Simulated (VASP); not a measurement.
# NbH2 (R3m) in VASP: single point with r2SCAN

Aim: the single point of NbH2 with r2SCAN.

All numbers are computed with VASP 6.6.1; they aren't measurements. Logs are shortened: lines on timing, memory, paths and dates and some standing lists are left out, and cuts for length are marked.

**1. The cell of the first run**

It takes space group R3m (No. 160, trigonal). The conventional cell has a = 3.231 Å, b = 3.231 Å, c = 7.914 Å, α = 90.00°, β = 90.00°, γ = 120.00°. Nb (site symmetry 3m) has 4 H at 1.48 to 1.91 Å within 2.0 Å. H (site symmetry 3m) has 1 Nb at 1.48 Å within 2.0 Å. Within 2.5 Å of H (site symmetry 3m) lie 4 Nb at 1.91 to 2.23 Å and 6 H at 2.15 to 2.44 Å.

**2. Single point, r2SCAN (shortest bond scaled by 0.75)**

Contents of POSCAR:

```
NbH2
1.0
    0.0000000000      2.2845582332      2.2845582332
    2.2845582332      0.0000000000      2.2845582332
    2.2845582332      2.2845582332      0.0000000000
Nb H
1 2
Direct
   -0.0937500000      0.0312500000      0.0312500000
    0.3437500000      0.2187500000      0.2187500000
    0.7500000000      0.7500000000      0.7500000000
```

Contents of INCAR.step1:

```
SYSTEM = NbH2
PREC = Accurate
ENCUT = 520
ISMEAR = -1
SIGMA = 0.05
LREAL = .FALSE.
LASPH = .TRUE.
NELM = 100
NBANDS = 14
GGA = PE
ALGO = Normal
EDIFF = 1E-4
LWAVE = .TRUE.
LCHARG = .FALSE.
```

Contents of INCAR.step2:

```
SYSTEM = NbH2
PREC = Accurate
ENCUT = 520
EDIFF = 1E-6
ISMEAR = -1
SIGMA = 0.05
LREAL = .FALSE.
LASPH = .TRUE.
NELM = 100
ALGO = Normal
ISIF = 2
LWAVE = .FALSE.
LCHARG = .FALSE.
METAGGA = R2SCAN
LMIXTAU = .TRUE.
NBANDS = 14
ISTART = 1
```

Contents of KPOINTS:

```
Automatic mesh
0
G
  10 10 10
  0 0 0
```

Potentials or basis: VASP PAW PBE potentials, release 64 (Nb_sv, H).

Launch:

```
$ cat potpaw_PBE.64/Nb_sv/POTCAR potpaw_PBE.64/H/POTCAR > POTCAR
$ cp INCAR.step1 INCAR
$ mpirun -np 1 vasp_std > vasp.out
$ cp INCAR.step2 INCAR
$ mpirun -np 1 vasp_std > vasp.out
```

OUTCAR:

```text
SYSTEM = NbH2
   PREC = Accurate
   ENCUT = 520
   EDIFF = 1E-6
   ISMEAR = -1
   LREAL = .FALSE.
   LASPH = .TRUE.
   NELM = 100
   ISIF = 2
   METAGGA = R2SCAN
   ISTART = 1

 ion  position               nearest neighbor table
   1  0.906  0.031  0.031-   2 1.48   3 1.91   3 1.91   3 1.91
   2  0.344  0.219  0.219-   1 1.48
   3  0.750  0.750  0.750-   1 1.91   1 1.91   1 1.91

  LATTYP: Found a face centered cubic cell.
 ALAT       =     4.5691164664

  Lattice vectors:

 A1 = (   0.0000000000,   2.2845582332,   2.2845582332)
 A2 = (   2.2845582332,   0.0000000000,   2.2845582332)
 A3 = (   2.2845582332,   2.2845582332,   0.0000000000)

Analysis of symmetry for initial positions (statically):
=====================================================================
 Subroutine PRICEL returns:
 Original cell was already a primitive cell.

 Routine SETGRP: Setting up the symmetry group for a
 face centered cubic supercell.

 Subroutine GETGRP returns: Found  6 space group operations
 (whereof  6 operations were pure point group operations)
 out of a pool of 48 trial point group operations.

The static configuration has the point symmetry C_3v.

Analysis of symmetry for dynamics (positions and initial velocities):
=====================================================================
 Subroutine PRICEL returns:
 Original cell was already a primitive cell.

 Routine SETGRP: Setting up the symmetry group for a
 face centered cubic supercell.

 Subroutine GETGRP returns: Found  6 space group operations
 (whereof  6 operations were pure point group operations)
 out of a pool of 48 trial point group operations.

The dynamic configuration has the point symmetry C_3v.

 Subroutine INISYM returns: Found  6 space group operations
 (whereof  6 operations are pure point group operations),
 and found     1 'primitive' translations

----------------------------------------------------------------------------------------

                                     Primitive cell

  volume of cell :      23.8472

  direct lattice vectors                    reciprocal lattice vectors
     0.000000000  2.284558233  2.284558233    -0.218860694  0.218860694  0.218860694
     2.284558233  0.000000000  2.284558233     0.218860694 -0.218860694  0.218860694
     2.284558233  2.284558233  0.000000000     0.218860694  0.218860694 -0.218860694

  length of vectors
     3.230853237  3.230853237  3.230853237     0.379077841  0.379077841  0.379077841

  position of ions in fractional coordinates (direct lattice)
[... 92 lines left out ...]
   NELECT =      15.0000    total number of electrons
   NUPDOWN=      -1.0000    fix difference up-down
   EMIN   =  10.00;   EMAX   =-10.00  energy-range for DOS
   EFERMI =   0.00;   METHOD = LEGACY
   ISMEAR =    -1;   SIGMA  =   0.05  broadening in eV -4-tet -1-fermi 0-gaus
   EFERMI_NEDOS =   21; number of points for ismear=-14 and -15
   IALGO  =     38    algorithm
   IMIX   =      4    mixing-type and parameters
     AMIX     =   0.40;   BMIX     =  1.00
     AMIX_MAG =   1.60;   BMIX_MAG =  1.00
  volume/ion in A,a.u.               =       7.95        53.64
  Fermi-wavevector in a.u.,A,eV,Ry     =   1.402683  2.650687 26.769748  1.967521
  Thomas-Fermi vector in A             =   2.525421
   LORBIT       =      0    0 simple, 1 ext, 2 COOP (PROOUT), +10 PAW based schemes
   METAGGA = R2SCAN    functional components
   LHFCALC =     F    Hartree Fock is set to
   AEXX    =    0.0000 exact exchange contribution
   IVDW    =     0    specifies the selected vdW correction
   LEPSILON=     F    determine dielectric tensor
   LRPA    =     F    only Hartree local field effects (RPA)
 non-spin polarized calculation
  energy-cutoff  :      520.00
  volume of cell :       23.85
 maximum number of plane-waves:       656
   NGX = 13   NGY = 13   NGZ = 13

 number of electron      14.9999999 magnetization

 Free energy of the ion-electron system (eV)
  ---------------------------------------------------
  ext. energy  EPLUGINS =         0.00000000
  ---------------------------------------------------
  free energy    TOTEN  =       -31.26961652 eV

  energy without entropy =      -31.26335800  energy(sigma->0) =      -31.26648726

 E-fermi :   9.8929     XC(G=0): -12.8496

 val. band max:        9.8776384076   @ k =   0.2000   0.0000   0.4000
 cond. band min:       9.8955111160   @ k =   0.3000   0.2000   0.0000
 fundamental gap:      0.0178727084
 Fermi energy:         9.8928616397

 k-point     1 :       0.0000    0.0000    0.0000
  band No.  band energies     occupation
      1     -47.3575      2.00000
      2     -22.6388      2.00000
      3     -22.3742      2.00000
      4     -22.3742      2.00000
      5      -1.1327      2.00000
      6       5.2624      2.00000
      7       8.6855      2.00000
      8       8.6855      2.00000
      9      11.2070      0.00000
     10      11.2070      0.00000
     11      12.2921      0.00000
     12      21.7968      0.00000
     13      24.0256      0.00000
     14      24.0256      0.00000
[... 377 lines left out ...]
      1     -47.2631      2.00000
      2     -23.1064      2.00000
      3     -22.7394      2.00000
      4     -22.4760      2.00000
      5       1.4367      2.00000
      6       4.0735      2.00000
      7       8.3390      2.00000
      8       8.9484      2.00000
      9      12.2150      0.00000
     10      12.7387      0.00000
     11      16.1074      0.00000
     12      16.9670      0.00000
     13      20.2631      0.00000
     14      22.9636      0.00000

 [... further k-points ...]

------------------------ aborting loop because EDIFF is reached ----------------------------------------

  FORCE on cell =-STRESS in cart. coord.  units (eV):
  Direction    XX          YY          ZZ          XY          YZ          ZX
  --------------------------------------------------------------------------------------
  -------------------------------------------------------------------------------------
  Total        2.0564913      2.0564913      2.0564913     -2.5165280      2.5165280     -2.5165280
  in kB      138.1658674    138.1658674    138.1658674   -169.0735427    169.0735427   -169.0735427
  external PRESSURE =     138.1658674 kB  Pullay stress =       0.0000000 kB

 VOLUME and BASIS-vectors are now :
 -----------------------------------------------------------------------------
  energy-cutoff  :      520.00
  volume of cell :       23.85
      direct lattice vectors                 reciprocal lattice vectors
     0.000000000  2.284558233  2.284558233    -0.218860694  0.218860694  0.218860694
     2.284558233  0.000000000  2.284558233     0.218860694 -0.218860694  0.218860694
     2.284558233  2.284558233  0.000000000     0.218860694  0.218860694 -0.218860694

 POSITION                                       TOTAL-FORCE (eV/Angst)
 -----------------------------------------------------------------------------------
      0.14278      2.14177      2.14177        -4.500270      4.500270      4.500270
      0.99949      1.28506      1.28506         4.153799     -4.153799     -4.153799
      3.42684      3.42684      3.42684         0.346471     -0.346471     -0.346471
 -----------------------------------------------------------------------------------
    total drift:                               -0.000346      0.000346      0.000346

  FREE ENERGIE OF THE ION-ELECTRON SYSTEM (eV)
  ---------------------------------------------------
  free  energy   TOTEN  =       -31.2696165195 eV

  energy  without entropy=      -31.2633579954  energy(sigma->0) =      -31.26648726
```

OUTCAR.step1:

```text
SYSTEM = NbH2
   PREC = Accurate
   ENCUT = 520
   ISMEAR = -1
   LREAL = .FALSE.
   LASPH = .TRUE.
   NELM = 100
[... 630 lines left out ...]
      0.14278      2.14177      2.14177        -4.501548      4.501548      4.501548
      0.99949      1.28506      1.28506         4.147033     -4.147033     -4.147033
      3.42684      3.42684      3.42684         0.354515     -0.354515     -0.354515
 -----------------------------------------------------------------------------------
    total drift:                               -0.001797      0.001797      0.001797

  FREE ENERGIE OF THE ION-ELECTRON SYSTEM (eV)
  ---------------------------------------------------
  free  energy   TOTEN  =       -16.4139519566 eV

  energy  without entropy=      -16.4074180877  energy(sigma->0) =      -16.41068502
```

It took 81 s on 1 thread of AMD EPYC 9R45 (Zen 5), shared host; peak memory 0.14 GiB.

What came out:

* Free energy: -31.2696 eV
* Pressure: 13.8 GPa
* Largest force: 7.795 eV/Å
* Band gap on the k mesh: zero (an odd number of electrons rules out a gap without spin polarisation)

Forces on the atoms (eV/Å):
```
Nb  -4.500  4.500  4.500
H    4.154 -4.154 -4.154
H    0.346 -0.346 -0.346
```

Levels at points of the mesh, in eV from the Fermi level:
```csv
k point,band 4,band 5,band 6,band 7,band 8,band 9,band 10,band 11,band 12,band 13
"(0.00, 0.00, 0.00)",-32.27,-11.03,-4.63,-1.21,-1.21,1.31,1.31,2.40,11.90,14.13
"(0.50, 0.00, 0.00)",-32.36,-8.69,-5.21,-1.08,-1.08,2.79,2.79,4.10,7.36,12.98
"(0.00, 0.50, 0.00)",-32.35,-8.70,-5.58,-1.20,-1.14,2.23,2.83,6.01,6.60,10.68
"(0.50, 0.50, 0.00)",-32.50,-7.84,-5.82,-3.80,2.54,2.91,3.13,6.31,7.64,8.79
```

Caveat: the cell differs from its parent crystal (shortest bond scaled by 0.75); the cell stands under pressure; the PAW data sets were made with another functional, which shifts forces and pressure a little.
